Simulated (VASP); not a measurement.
# AgB2 (P-1) in VASP: single point with PBEsol

Aim: the single point of AgB2 with PBEsol.

Everything below comes from runs of VASP 6.6.1. Logs are shortened: lines on timing, memory, paths and dates and some standing lists are left out, and cuts for length are marked.

### Step 1. The cell of the first run

The typed cell holds 3 atoms: a = 3.000 Å, b = 3.026 Å, c = 3.240 Å, α = 90.41°, β = 91.14°, γ = 120.85°.

### Step 2. Single point, PBEsol (equal xy, yz and zx shear strains of -2 %)

INCAR

```
SYSTEM = AgB2
PREC     = Accurate       ! precision mode
ENCUT    = 520            ! plane-wave cutoff, eV
EDIFF    = 1E-6           ! SCF threshold, eV
ISMEAR   = -1             ! smearing method
SIGMA    = 0.05           ! smearing width, eV
LREAL    = .False.        ! projectors in reciprocal space
LASPH    = .True.         ! aspherical terms in the spheres
NELM     = 100            ! most SCF steps
ALGO     = Normal         ! electronic algorithm
ISIF     = 2              ! what is computed and relaxed
LWAVE    = .False.        ! write WAVECAR
LCHARG   = .True.         ! write CHGCAR
GGA      = PS             ! functional
LELF     = .True.         ! ELF
LVHAR    = .True.       
NBANDS   = 16             ! bands
```

KPOINTS

```
regular mesh
0
Gamma
  16 16 13
  0 0 0
```

POSCAR

```
AgB2
1.0
    3.0000016405     -0.0300000164     -0.0300000164
   -1.5259815966      2.6130776403     -0.0109807681
   -0.0324000000     -0.0324000000      3.2400000000
Ag B
1 2
Direct
    0.0000000000      0.0000000000      0.0000000000
    0.3333333333      0.6666666667      0.5000000000
    0.6666666667      0.3333333333      0.5000000000
```

Potentials or basis: VASP PAW PBE potentials, release 64 (Ag, B).

Command:

```sh
cat potpaw_PBE.64/Ag/POTCAR potpaw_PBE.64/B/POTCAR > POTCAR
mpirun -np 1 vasp_std > vasp.out
```

OUTCAR:

```text
SYSTEM = AgB2
   PREC = Accurate
   ENCUT = 520
   EDIFF = 1E-6
   ISMEAR = -1
   LREAL = .False.
   LASPH = .True.
   NELM = 100
   ISIF = 2
   GGA = PS

 ion  position               nearest neighbor table
   1  0.000  0.000  0.000-   3 2.33   2 2.33   3 2.35   2 2.35   2 2.37   3 2.37   2 2.39   3 2.39
                             2 2.39   3 2.39   3 2.40   2 2.40
   2  0.333  0.667  0.500-   3 1.72   3 1.73   3 1.75   1 2.33   1 2.35   1 2.37   1 2.39   1 2.39
                             1 2.40
   3  0.667  0.333  0.500-   2 1.72   2 1.73   2 1.75   1 2.33   1 2.35   1 2.37   1 2.39   1 2.39
                             1 2.40

  LATTYP: Found a triclinic cell.
 ALAT       =     2.9743410238
 B/A-ratio  =     1.0087281861
 C/A-ratio  =     1.0894258452
 COS(alpha) =     0.0198960208
 COS(beta)  =     0.0274156886
 COS(gamma) =     0.4869832429

  Lattice vectors:

 A1 = (   1.4740200439,   2.5830776239,  -0.0409807845)
 A2 = (   3.0000016405,  -0.0300000164,  -0.0300000164)
 A3 = (   0.0324000000,   0.0324000000,  -3.2400000000)

Analysis of symmetry for initial positions (statically):
=====================================================================
 Subroutine PRICEL returns:
 Original cell was already a primitive cell.

 Routine SETGRP: Setting up the symmetry group for a
 triclinic supercell.

 Subroutine GETGRP returns: Found  2 space group operations
 (whereof  2 operations were pure point group operations)
 out of a pool of  2 trial point group operations.

The static configuration has the point symmetry S_2 .

Analysis of symmetry for dynamics (positions and initial velocities):
=====================================================================
 Subroutine PRICEL returns:
 Original cell was already a primitive cell.

 Routine SETGRP: Setting up the symmetry group for a
 triclinic supercell.

 Subroutine GETGRP returns: Found  2 space group operations
 (whereof  2 operations were pure point group operations)
 out of a pool of  2 trial point group operations.

The dynamic configuration has the point symmetry S_2 .

 Subroutine INISYM returns: Found  2 space group operations
 (whereof  2 operations are pure point group operations),
 and found     1 'primitive' translations

----------------------------------------------------------------------------------------
[... 87 lines left out ...]
   ISTART =      0    job   : 0-new  1-cont  2-samecut
   ICHARG =      2    charge: 1-file 2-atom 10-const
   ISPIN  =      1    spin polarized calculation?
   LNONCOLLINEAR =      F non collinear calculations
   LSORBIT =      F    spin-orbit coupling
   LASPH  =      T    aspherical Exc in radial PAW
   ENCUT  =  520.0 eV  38.22 Ry    6.18 a.u.   5.58  5.63  6.02*2*pi/ulx,y,z
   NELM   =    100;   NELMIN=  2; NELMDL= -5     # of ELM steps
   EDIFF  = 0.1E-05   stopping-criterion for ELM
   LREAL  =      F    real-space projection
   EDIFFG = 0.1E-04   stopping-criterion for IOM
   NSW    =      0    number of steps for IOM
   IBRION =     -1    ionic relax: 0-MD 1-quasi-New 2-CG
   NFREE  =      0    steps in history (QN), initial steepest desc. (CG)
   ISIF   =      2    stress and relaxation
   ISYM   =      2    0-nonsym 1-usesym 2-fastsym
   POTIM  = 0.5000    time-step for ionic-motion
   TEBEG  =    0.0;   TEEND  =   0.0 temperature during run
   PSTRESS=    0.0 pullay stress
   NELECT =      17.0000    total number of electrons
   NUPDOWN=      -1.0000    fix difference up-down
   EMIN   =  10.00;   EMAX   =-10.00  energy-range for DOS
   EFERMI =   0.00;   METHOD = LEGACY
   ISMEAR =    -1;   SIGMA  =   0.05  broadening in eV -4-tet -1-fermi 0-gaus
   EFERMI_NEDOS =   21; number of points for ismear=-14 and -15
   IALGO  =     38    algorithm
   IMIX   =      4    mixing-type and parameters
     AMIX     =   0.40;   BMIX     =  1.00
     AMIX_MAG =   1.60;   BMIX_MAG =  1.00
  volume/ion in A,a.u.               =       8.42        56.79
  Fermi-wavevector in a.u.,A,eV,Ry     =   1.434923  2.711612 28.014458  2.059005
  Thomas-Fermi vector in A             =   2.554278
   LORBIT       =      0    0 simple, 1 ext, 2 COOP (PROOUT), +10 PAW based schemes
   GGA     = PS    functional components
   LHFCALC =     F    Hartree Fock is set to
   AEXX    =    0.0000 exact exchange contribution
   IVDW    =     0    specifies the selected vdW correction
   LEPSILON=     F    determine dielectric tensor
   LRPA    =     F    only Hartree local field effects (RPA)
 non-spin polarized calculation
  energy-cutoff  :      520.00
  volume of cell :       25.25
 maximum number of plane-waves:       697
   NGX = 11   NGY = 11   NGZ = 13

 number of electron      16.9999996 magnetization

 Free energy of the ion-electron system (eV)
  ---------------------------------------------------
  ext. energy  EPLUGINS =         0.00000000
  ---------------------------------------------------
  free energy    TOTEN  =       -14.80722167 eV

  energy without entropy =      -14.79567966  energy(sigma->0) =      -14.80145067

 E-fermi :  10.6713     XC(G=0): -13.4273

 val. band max:       10.6704192909   @ k =   0.1250  -0.1250   0.3846
 cond. band min:      10.6730986861   @ k =   0.1875   0.0625   0.4615
 fundamental gap:      0.0026793952
 Fermi energy:        10.6712502450

 k-point     1 :       0.0000    0.0000    0.0000
  band No.  band energies     occupation
      1      -3.7773      2.00000
      2       3.4463      2.00000
      3       3.9051      2.00000
      4       4.0684      2.00000
      5       5.5467      2.00000
      6       5.5486      2.00000
[... 433 lines left out ...]
      3       3.7787      2.00000
      4       4.1519      2.00000
      5       4.9810      2.00000
      6       5.5109      2.00000
[... 8 lines left out ...]
     15      27.8420      0.00000
     16      29.6420      0.00000

 [... further k-points ...]
[... 5 lines left out ...]
  --------------------------------------------------------------------------------------
  -------------------------------------------------------------------------------------
  Total        5.8070131      5.7714451     10.6492299      0.4176367      0.0045044      0.0036614
  in kB      368.5326218    366.2753592    675.8360216     26.5046298      0.2858654      0.2323651
  external PRESSURE =     470.2146675 kB  Pullay stress =       0.0000000 kB

 VOLUME and BASIS-vectors are now :
 -----------------------------------------------------------------------------
  energy-cutoff  :      520.00
  volume of cell :       25.25
      direct lattice vectors                 reciprocal lattice vectors
     3.000001640 -0.030000016 -0.030000016     0.335344837  0.195856553  0.005312014
    -1.525981597  2.613077640 -0.010980768     0.003888664  0.384977742  0.003888664
    -0.032400000 -0.032400000  3.240000000     0.003118226  0.003118226  0.308704340

 POSITION                                       TOTAL-FORCE (eV/Angst)
 -----------------------------------------------------------------------------------
      0.00000      0.00000      0.00000         0.000000      0.000000     -0.000000
     -0.03352      1.71585      1.60268         0.122564     -0.001574     -0.007856
      1.47514      0.83483      1.59634        -0.122564      0.001574      0.007856
 -----------------------------------------------------------------------------------
    total drift:                               -0.000000      0.000000      0.000000

  FREE ENERGIE OF THE ION-ELECTRON SYSTEM (eV)
  ---------------------------------------------------
  free  energy   TOTEN  =       -14.8072216750 eV

  energy  without entropy=      -14.7956796589  energy(sigma->0) =      -14.80145067
```

It took 6.6 min on 1 thread of Intel Xeon 8481C, shared host; peak memory 0.71 GiB.

What came out:

* Free energy: -14.8072 eV
* Pressure: 47.0 GPa
* Largest force: 0.123 eV/Å
* Band gap on the k mesh: zero (an odd number of electrons rules out a gap without spin polarisation)

Forces on the atoms (eV/Å):
```
Ag   0.000  0.000  0.000
B    0.123 -0.002 -0.008
B   -0.123  0.002  0.008
```

Levels at points of the mesh, in eV from the Fermi level:
| k point | band 6 | band 7 | band 8 | band 9 | band 10 | band 11 | band 12 | band 13 |
| --- | --- | --- | --- | --- | --- | --- | --- | --- |
| (0.00, 0.00, 0.00) | -5.12 | -3.30 | 1.05 | 1.11 | 5.36 | 5.66 | 5.66 | 7.23 |
| (0.50, 0.00, 0.00) | -4.55 | -3.54 | -3.31 | 2.82 | 4.36 | 6.11 | 6.14 | 10.35 |
| (0.00, 0.50, 0.00) | -4.58 | -3.38 | -3.31 | 2.83 | 4.28 | 6.05 | 6.37 | 10.28 |
| (0.50, 0.50, 0.00) | -4.60 | -3.32 | -3.22 | 2.85 | 4.19 | 5.95 | 6.63 | 10.23 |

Caveat: the cell differs from its parent crystal (equal xy, yz and zx shear strains of -2 %); the stress differs along the axes, from 37 to 68 GPa; the PAW data sets were made with another functional, which shifts forces and pressure a little; an odd number of electrons without spin polarisation forces a metal; a magnetic or distorted state may lie lower.
